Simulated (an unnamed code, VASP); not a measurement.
CeHf3O8 in VASP and in the unnamed code

```
Ce Hf O
1.0
     3.85516    0.00000    0.00000
     0.00000    3.85516    0.00000
     0.00000    0.00000   10.90404
Ce Hf O
1 3 8
Direct
  0.50000 0.50000 0.00000
  0.00000 0.00000 0.75000
  0.00000 0.00000 0.25000
  0.50000 0.50000 0.50000
  0.50000 0.00000 0.87500
  0.00000 0.50000 0.12500
  0.50000 0.00000 0.37500
  0.00000 0.50000 0.62500
  0.50000 0.00000 0.12500
  0.00000 0.50000 0.37500
  0.50000 0.00000 0.62500
  0.00000 0.50000 0.87500
```

Alike in both runs: task single point; functional PBE; k mesh 4 × 4 × 2; occupations gaussian, width 0.1 eV; no spin polarisation.

|  | VASP | unnamed code |
| --- | --- | --- |
| version | VASP 6.6.1 | unnamed code |
| potentials or method | VASP PAW PBE potentials, release 64 (Ce, Hf_pv, O) | scalar-relativistic, plane waves, PAW |
| plane-wave cutoff (eV) | 520 | 420 |
| valence electrons in the cell | 90 | 138 |

The unnamed code gave:

| Item | Value |
| --- | --- |
| gap on the k mesh at the Fermi level (eV) | 1.67 |
| least direct gap on the mesh (eV) | 1.69 |
| pressure (GPa) | -23.9 |
| traceless stress, the component that is largest in VASP (GPa) | -0.28 |
| rms of the force components (eV/Å) | 0.477 |

Q: What did VASP give for the same quantities?

A: gap on the k mesh at the Fermi level (eV): 1.66; least direct gap on the mesh (eV): 1.68; pressure (GPa): -25.4; traceless stress, the component that is largest in VASP (GPa): -0.28; rms of the force components (eV/Å): 0.506.

Atom by atom the forces differ by 0.029 eV/Å (rms over components). With one functional, cell and mesh, what is left measures potentials, basis and numerics. VASP's potentials hold 90 valence electrons a cell and the unnamed code's 138, so a difference there can come from the potentials and not from the codes.

Spin-orbit coupling is off throughout.

How long it took:

|  | VASP | unnamed code |
| --- | --- | --- |
| wall time | not given | 13 s |
| run on | 1 core | 1 thread |
| processor | Intel Xeon Platinum 8488C (Sapphire Rapids) | Arm Neoverse V2 |
| launch command | `mpirun -np 1 vasp_std > vasp.out` | `dft run input.yaml --threads 1 --pin off --max-ram 2560MiB --backend cpu --events-out ev --progress --plain --runs-dir out` |

Each run was timed once on a host shared with other jobs, which can slow it. A run may also have computed things that aren't shown. The unnamed code was a development build.
